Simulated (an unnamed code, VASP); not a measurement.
**Two plane-wave programs on ZnHgO2**

The input POSCAR:

```
ZnHgO2
1.0
    3.2584852089      0.0000000000      0.0000000000
    0.0000000000      3.2584852089      0.0000000000
    0.0000000000      0.0000000000      5.0870597866
Zn O Hg
1 2 1
Direct
    0.0000000000      0.0000000000      0.0000000000
    0.0000000000      0.5000000000      0.2034319238
    0.5000000000      0.0000000000      0.7965680762
    0.5000000000      0.5000000000      0.5000000000
```

File INCAR.step1:

```
SYSTEM = ZnHgO2
  ALGO = Normal
  EDIFF = 1E-5
  ENCUT = 1480
  GGA = PE
  GGA_COMPAT = .False.
  ISMEAR = -1
  LASPH = .True.
  LCHARG = .False.
  LREAL = .False.
  LWAVE = .True.
  NBANDS = 30
  NELM = 120
  PREC = Accurate
  SIGMA = 0.02
```

INCAR.step2

```
SYSTEM = ZnHgO2
  ALGO = Normal
  EDIFF = 1E-6
  ENCUT = 1480
  GGA_COMPAT = .False.
  ISIF = 2
  ISMEAR = -1
  ISTART = 1
  LASPH = .True.
  LCHARG = .True.
  LELF = .True.
  LMIXTAU = .True.
  LREAL = .False.
  LVHAR = .True.
  LWAVE = .False.
  METAGGA = R2SCAN
  NBANDS = 30
  NELM = 120
  PREC = Accurate
  SIGMA = 0.02
```

The input KPOINTS:

```
k-points
0
Gamma
  6 6 4
  0 0 0
```

Input for the unnamed code:

```yaml
crystal:
  lattice:
    - [3.2584852089, 0.0, 0.0]
    - [0.0, 3.2584852089, 0.0]
    - [0.0, 0.0, 5.0870597866]
  atoms:
    - { symbol: Zn, position: [0.0, 0.0, 0.0] }
    - { symbol: O, position: [0.0, 0.5, 0.2034319238] }
    - { symbol: Hg, position: [0.5, 0.5, 0.5] }
    - { symbol: O, position: [0.5, 0.0, 0.7965680762] }
kpoints:
  mp_grid: { grid: [6, 6, 4] }
hamiltonian:
  xc: r2scan
scf:
  occupations: { method: fermi_dirac, width: 0.02 }
  n_extra_bands: 5
output:
  forces: true
  stress: true
  eigenvalues: true
```

Alike in both runs: task single point; functional r2SCAN; k mesh 6 × 6 × 4; occupations fermi-dirac, width 0.02 eV; no spin polarisation.

```csv
,VASP,unnamed code
version,VASP 6.6.1,unnamed code
potentials or method,"VASP PAW PBE potentials, release 64 (Zn, O_h, Hg_sv_GW)","plane waves, PAW"
plane-wave cutoff (eV),1480,500
valence electrons in the cell,44,44
```

```tsv
	VASP	unnamed code	unnamed code less VASP
pressure (GPa)	9.3	8.8	-0.53
rms of the force components (eV/Å)	0.012	0.019	+0.0076
```

VASP's potentials were made for PBE, not for r2SCAN. With one functional, cell and mesh, what is left measures potentials, basis and numerics.

Spin-orbit coupling is off throughout.

How long it took:

- unnamed code: 6.1 s of wall time on 2 threads of an Arm Neoverse V1, started by `dft run input.yaml --threads 2 --pin off --max-ram 2764MiB --backend cpu --events-out ev --progress --plain --runs-dir out`.

Each run was timed once on a shared host, so it is rough. A run may also have computed things that aren't shown. The unnamed code was a development build.
